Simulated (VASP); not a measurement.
# Te4W (Im-3m) in VASP: a series of runs

The runs below take Te4W through single point, relaxation of cell and atoms, with PBE.

Program: VASP 6.6.1. These are calculated values, not measurements. Logs are shortened: lines on timing, memory, paths and dates and some standing lists are left out, and cuts for length are marked.

## 1. The cell of the first run

The structure is cubic, space group Im-3m (No. 229). Conventional cell: a = 6.795 Å, b = 6.795 Å, c = 6.795 Å, α = 90.00°, β = 90.00°, γ = 90.00°. Within 3.9 Å of Te (site symmetry -3m) lie 2 W at 2.94 Å and 6 Te at 3.40 Å. W (site symmetry m-3m) has 8 Te at 2.94 Å within 3.9 Å.

The cell was generated, and may not be a known phase.

## 2. Single point, PBE

INCAR

```
ALGO = Normal
EDIFF = 1E-7
ENCUT = 520
GGA = PE
ISIF = 2
ISMEAR = 0
LASPH = True
LCHARG = False
LREAL = False
LWAVE = False
NBANDS = 27
NELM = 80
PREC = Accurate
SIGMA = 0.1
```

KPOINTS

```
k-points
0
Gamma
  4 4 4
```

POSCAR

```
Te4W
1.0
   -3.3974755000      3.3974755000      3.3974755000
    3.3974755000     -3.3974755000      3.3974755000
    3.3974755000      3.3974755000     -3.3974755000
Te W
4 1
Direct
    0.0000000000      0.0000000000      0.5000000000
    0.5000000000      0.0000000000      0.0000000000
    0.0000000000      0.5000000000      0.0000000000
    0.5000000000      0.5000000000      0.5000000000
    0.0000000000      0.0000000000      0.0000000000
```

Potentials or basis: VASP PAW PBE potentials, release 64 (Te, W_sv).

On the command line:

```sh
> cat potpaw_PBE.64/Te/POTCAR potpaw_PBE.64/W_sv/POTCAR > POTCAR
> mpirun -np 1 vasp_std > vasp.out
```

OUTCAR:

```text
EDIFF = 1E-7
   ENCUT = 520
   GGA = PE
   ISIF = 2
   ISMEAR = 0
   LASPH = True
   LREAL = False
   NELM = 80
   PREC = Accurate

 ion  position               nearest neighbor table
   1  0.000  0.000  0.500-   5 2.94   5 2.94   4 3.40   2 3.40   3 3.40   3 3.40   2 3.40   4 3.40

   2  0.500  0.000  0.000-   5 2.94   5 2.94   4 3.40   1 3.40   4 3.40   3 3.40   1 3.40   3 3.40

   3  0.000  0.500  0.000-   5 2.94   5 2.94   4 3.40   1 3.40   2 3.40   1 3.40   4 3.40   2 3.40

   4  0.500  0.500  0.500-   5 2.94   5 2.94   3 3.40   1 3.40   2 3.40   3 3.40   1 3.40   2 3.40

   5  0.000  0.000  0.000-   1 2.94   2 2.94   3 2.94   4 2.94   1 2.94   3 2.94   2 2.94   4 2.94

  LATTYP: Found a body centered cubic cell.
 ALAT       =     6.7949510000

  Lattice vectors:

 A1 = (  -3.3974755000,   3.3974755000,   3.3974755000)
 A2 = (   3.3974755000,  -3.3974755000,   3.3974755000)
 A3 = (   3.3974755000,   3.3974755000,  -3.3974755000)

Analysis of symmetry for initial positions (statically):
=====================================================================
 Subroutine PRICEL returns:
 Original cell was already a primitive cell.

 Routine SETGRP: Setting up the symmetry group for a
 body centered cubic supercell.

 Subroutine GETGRP returns: Found 48 space group operations
 (whereof 48 operations were pure point group operations)
 out of a pool of 48 trial point group operations.

The static configuration has the point symmetry O_h .

Analysis of symmetry for dynamics (positions and initial velocities):
=====================================================================
 Subroutine PRICEL returns:
 Original cell was already a primitive cell.

 Routine SETGRP: Setting up the symmetry group for a
 body centered cubic supercell.

 Subroutine GETGRP returns: Found 48 space group operations
 (whereof 48 operations were pure point group operations)
 out of a pool of 48 trial point group operations.

The dynamic configuration has the point symmetry O_h .

 Subroutine INISYM returns: Found 48 space group operations
 (whereof 48 operations are pure point group operations),
 and found     1 'primitive' translations

----------------------------------------------------------------------------------------

                                     Primitive cell
[... 79 lines left out ...]
   NELM   =     80;   NELMIN=  2; NELMDL= -5     # of ELM steps
   EDIFF  = 0.1E-06   stopping-criterion for ELM
   LREAL  =      F    real-space projection
   EDIFFG = 0.1E-05   stopping-criterion for IOM
   NSW    =      0    number of steps for IOM
   IBRION =     -1    ionic relax: 0-MD 1-quasi-New 2-CG
   NFREE  =      0    steps in history (QN), initial steepest desc. (CG)
   ISIF   =      2    stress and relaxation
   ISYM   =      2    0-nonsym 1-usesym 2-fastsym
   POTIM  = 0.5000    time-step for ionic-motion
   TEBEG  =    0.0;   TEEND  =   0.0 temperature during run
   PSTRESS=    0.0 pullay stress
   NELECT =      38.0000    total number of electrons
   NUPDOWN=      -1.0000    fix difference up-down
   EMIN   =  10.00;   EMAX   =-10.00  energy-range for DOS
   EFERMI =   0.00;   METHOD = LEGACY
   ISMEAR =     0;   SIGMA  =   0.10  broadening in eV -4-tet -1-fermi 0-gaus
   EFERMI_NEDOS =   21; number of points for ismear=-14 and -15
   IALGO  =     38    algorithm
   IMIX   =      4    mixing-type and parameters
     AMIX     =   0.40;   BMIX     =  1.00
     AMIX_MAG =   1.60;   BMIX_MAG =  1.00
  volume/ion in A,a.u.               =      31.37       211.72
  Fermi-wavevector in a.u.,A,eV,Ry     =   1.020531  1.928525 14.170254  1.041484
  Thomas-Fermi vector in A             =   2.154106
   LORBIT       =      0    0 simple, 1 ext, 2 COOP (PROOUT), +10 PAW based schemes
   GGA     = PE    functional components
   LHFCALC =     F    Hartree Fock is set to
   AEXX    =    0.0000 exact exchange contribution
   IVDW    =     0    specifies the selected vdW correction
   LEPSILON=     F    determine dielectric tensor
   LRPA    =     F    only Hartree local field effects (RPA)
 non-spin polarized calculation
 Gauss-broadening in eV      SIGMA  =   0.10
  energy-cutoff  :      520.00
  volume of cell :      156.87
 maximum number of plane-waves:      4240
 NGX is ok and might be reduce to    48

 number of electron      38.0000001 magnetization

 Free energy of the ion-electron system (eV)
  ---------------------------------------------------
  ext. energy  EPLUGINS =         0.00000000
  ---------------------------------------------------
  free energy    TOTEN  =       -21.81449345 eV

  energy without entropy =      -21.75497695  energy(sigma->0) =      -21.78473520

 E-fermi :   6.2417     XC(G=0):  -9.4463

 val. band max:        6.2278437887   @ k =   0.2500   0.0000   0.0000
 cond. band min:       6.2584173006   @ k =   0.2500   0.2500   0.0000
 fundamental gap:      0.0305735119
 Fermi energy:         6.2416516061

 k-point     1 :       0.0000    0.0000    0.0000
  band No.  band energies     occupation
      1     -68.2572      2.00000
      2     -32.4430      2.00000
      3     -32.4430      2.00000
      4     -32.4430      2.00000
      5      -6.9384      2.00000
      6      -4.4184      2.00000
[... 229 lines left out ...]
     26      10.7321      0.00000
     27      10.7321      0.00000

------------------------ aborting loop because EDIFF is reached ----------------------------------------

  FORCE on cell =-STRESS in cart. coord.  units (eV):
  Direction    XX          YY          ZZ          XY          YZ          ZX
  --------------------------------------------------------------------------------------
  -------------------------------------------------------------------------------------
  Total       -2.4876595     -2.4876595     -2.4876595     -0.0000000      0.0000000     -0.0000000
  in kB      -25.4081201    -25.4081201    -25.4081201     -0.0000000      0.0000000     -0.0000000
  external PRESSURE =     -25.4081201 kB  Pullay stress =       0.0000000 kB

 VOLUME and BASIS-vectors are now :
 -----------------------------------------------------------------------------
  energy-cutoff  :      520.00
  volume of cell :      156.87
      direct lattice vectors                 reciprocal lattice vectors
    -3.397475500  3.397475500  3.397475500     0.000000000  0.147168096  0.147168096
     3.397475500 -3.397475500  3.397475500     0.147168096  0.000000000  0.147168096
     3.397475500  3.397475500 -3.397475500     0.147168096  0.147168096  0.000000000

 POSITION                                       TOTAL-FORCE (eV/Angst)
 -----------------------------------------------------------------------------------
      1.69874      1.69874     -1.69874        -0.000000     -0.000000      0.000000
     -1.69874      1.69874      1.69874         0.000000      0.000000     -0.000000
      1.69874     -1.69874      1.69874         0.000000      0.000000      0.000000
      1.69874      1.69874      1.69874         0.000000      0.000000     -0.000000
      0.00000      0.00000      0.00000        -0.000000     -0.000000      0.000000
 -----------------------------------------------------------------------------------
    total drift:                                0.000000      0.000000     -0.000000

  FREE ENERGIE OF THE ION-ELECTRON SYSTEM (eV)
  ---------------------------------------------------
  free  energy   TOTEN  =       -21.8144934524 eV

  energy  without entropy=      -21.7549769481  energy(sigma->0) =      -21.78473520
```

stdout:

```text
POSCAR found type information on POSCAR TeW
 POSCAR found :  2 types and       5 ions
 scaLAPACK will be used
 LDA part: xc-table for (Slater+PW92), standard interpolation
 POSCAR, INCAR and KPOINTS ok, starting setup
 FFT: planning ... GRIDC
 FFT: planning ... GRID_SOFT
 FFT: planning ... GRID
 WAVECAR not read
 entering main loop
```

Wall time 37 s (1 thread of AMD EPYC 9R14 (Zen 4), shared host); peak memory 0.3 GiB.

What came out:

* Free energy: -21.8145 eV
* Pressure: -2.5 GPa
* Band gap on the k mesh: zero (bands 19 and 20 overlap by 2.10 eV)

Caveat: spin-orbit coupling is left out, which moves the levels of the heavy elements.

## 3. Single point, PBE

This run uses another cell than the first one, of 29.75 Å³/atom.

INCAR

```
SYSTEM = Te4W
PREC = Accurate
ENCUT = 520
EDIFF = 1E-6
ISMEAR = 0
SIGMA = 0.1
LREAL = .FALSE.
LASPH = .TRUE.
NELM = 80
ALGO = Normal
ISIF = 2
LWAVE = .FALSE.
LCHARG = .FALSE.
GGA = PE
NBANDS = 27
```

KPOINTS

```
Automatic mesh
0
G
  8 8 8
  0 0 0
```

Edit POSCAR of step 2 so:

```diff
@@ -2,5 +2,5 @@
 1.0
-   -3.3974755000      3.3974755000      3.3974755000
-    3.3974755000     -3.3974755000      3.3974755000
-    3.3974755000      3.3974755000     -3.3974755000
+   -3.3378179289      3.3378179289      3.3378179289
+    3.3378179289     -3.3378179289      3.3378179289
+    3.3378179289      3.3378179289     -3.3378179289
 Te W
```

Potentials or basis: VASP PAW PBE potentials, release 64 (Te, W_sv).

On the command line:

```sh
> cat potpaw_PBE.64/Te/POTCAR potpaw_PBE.64/W_sv/POTCAR > POTCAR
> mpirun -np 1 vasp_std > vasp.out
```

Run time: 96 s. Hardware: 1 thread of AMD EPYC 9R14 (Zen 4), shared host; peak memory 0.35 GiB.

The run converged. Its results:

```yaml
Free_energy: -21.8672 eV
Pressure: 0.0 GPa
Band_gap_on_the_k_mesh: zero (bands 19 and 20 overlap by 2.14 eV)
```

Levels at points of the mesh, in eV from the Fermi level:
```csv
k point,band 17,band 18,band 19,band 20,band 21,band 22
"(0.00, 0.00, 0.00)",-0.35,0.04,0.04,0.04,0.30,0.30
"(0.50, 0.00, 0.00)",-1.39,-1.15,-0.04,0.02,0.07,0.37
"(0.50, 0.50, 0.50)",-0.43,0.19,0.19,1.69,1.69,1.69
```

Caveat: spin-orbit coupling is left out, which moves the levels of the heavy elements.

## 4. Relaxation of cell and atoms, PBE

INCAR

```
SYSTEM = Te4W
PREC     = Accurate       ! precision mode
ENCUT    = 600            ! plane-wave cutoff, eV
EDIFF    = 1E-6           ! SCF threshold, eV
ISMEAR   = 0              ! smearing method
SIGMA    = 0.1            ! smearing width, eV
LREAL    = .False.        ! projectors in reciprocal space
LASPH    = .True.         ! aspherical terms in the spheres
NELM     = 60             ! most SCF steps
ALGO     = Normal         ! electronic algorithm
ISIF     = 3              ! what is computed and relaxed
LWAVE    = .False.        ! write WAVECAR
LCHARG   = .False.        ! write CHGCAR
GGA      = PE             ! functional
IBRION   = 2              ! ionic algorithm
NSW      = 100            ! ionic steps
EDIFFG   = -0.01          ! ionic threshold
```

KPOINTS

```
Automatic mesh
0
Gamma
  8 8 8
  0 0 0
```

Edit POSCAR of step 3 so:

```diff
@@ -2,5 +2,5 @@
 1.0
-   -3.3378179289      3.3378179289      3.3378179289
-    3.3378179289     -3.3378179289      3.3378179289
-    3.3378179289      3.3378179289     -3.3378179289
+   -3.3974755000      3.3974755000      3.3974755000
+    3.3974755000     -3.3974755000      3.3974755000
+    3.3974755000      3.3974755000     -3.3974755000
 Te W
```

On the command line:

```sh
> cat potpaw_PBE.64/Te/POTCAR potpaw_PBE.64/W_sv/POTCAR > POTCAR
> mpirun -np 1 vasp_std > vasp.out
```

Run time: 3.9 min. Hardware: 1 thread of AMD EPYC 9R14 (Zen 4), shared host; peak memory 0.38 GiB.

It converged, with:

```
Free energy                           : -21.8677 eV
Relaxed volume                        : 29.74 Å³/atom
Relaxed cell                          : a = 5.780 Å, b = 5.780 Å, c = 5.780 Å, α = 109.47°, β = 109.47°, γ = 109.47°
Space group after relaxing (to 0.1 Å) : Im-3m (No. 229)
Energy gained by relaxing             : 15.0 meV/atom
Ionic steps                           : 3
Pressure after relaxing               : 0.0 GPa
Band gap on the k mesh                : zero (bands 19 and 20 overlap by 2.14 eV)
```

Step by step:
| step | energy change (eV) | largest force (eV/Å) | pressure (GPa) | volume (Å³) |
| --- | --- | --- | --- | --- |
| 1 | 0.0000 | 0.0000 | -2.80 | 156.87 |
| 2 | -0.0551 | 0.0000 | 1.63 | 144.75 |
| 3 | -0.0748 | 0.0000 | 0.01 | 148.68 |

Final structure:
```yaml
crystal:
  lattice:
    - [-3.33732, 3.33732, 3.33732]
    - [3.33732, -3.33732, 3.33732]
    - [3.33732, 3.33732, -3.33732]
  atoms:
    - { symbol: Te, position: [0.00000, 0.00000, 0.50000] }
    - { symbol: Te, position: [0.50000, 0.00000, 0.00000] }
    - { symbol: Te, position: [0.00000, 0.50000, 0.00000] }
    - { symbol: Te, position: [0.50000, 0.50000, 0.50000] }
    - { symbol: W, position: [0.00000, 0.00000, 0.00000] }
```

Levels at points of the mesh, in eV from the Fermi level:
```csv
k point,band 16,band 17,band 18,band 19,band 20,band 21,band 22,band 23
"(0.00, 0.00, 0.00)",-1.40,-0.35,0.04,0.04,0.04,0.30,0.30,0.30
"(0.50, 0.00, 0.00)",-1.90,-1.39,-1.15,-0.04,0.02,0.07,0.37,0.80
"(0.50, 0.50, 0.50)",-0.43,-0.43,0.19,0.19,1.69,1.69,1.69,3.58
```

Caveat: spin-orbit coupling is left out, which moves the levels of the heavy elements.

## 5. Summary

```csv
task,cell,k mesh,cutoff (eV),gap on the mesh (eV),pressure (GPa)
single point,"a = 5.885 Å, angles 109.5°, 5 atoms",4 × 4 × 4,520,none,-2.5
single point,"a = 5.781 Å, angles 109.5°, 5 atoms",8 × 8 × 8,520,none,0.0
relaxation of cell and atoms,"relaxed from a = 5.885 Å, angles 109.5°, 5 atoms",8 × 8 × 8,600,none,0.0
```

Alike in all rows: level PBE; potentials or basis VASP PAW PBE potentials, release 64 (Te, W_sv); no spin polarisation; smearing gaussian 0.1 eV.

Caveats: spin-orbit coupling is left out, which moves the levels of the heavy elements.

Absolute energies hang on the potentials; compare differences alone.

The gap in the log of VASP goes by the Fermi energy; the results here count the filled bands.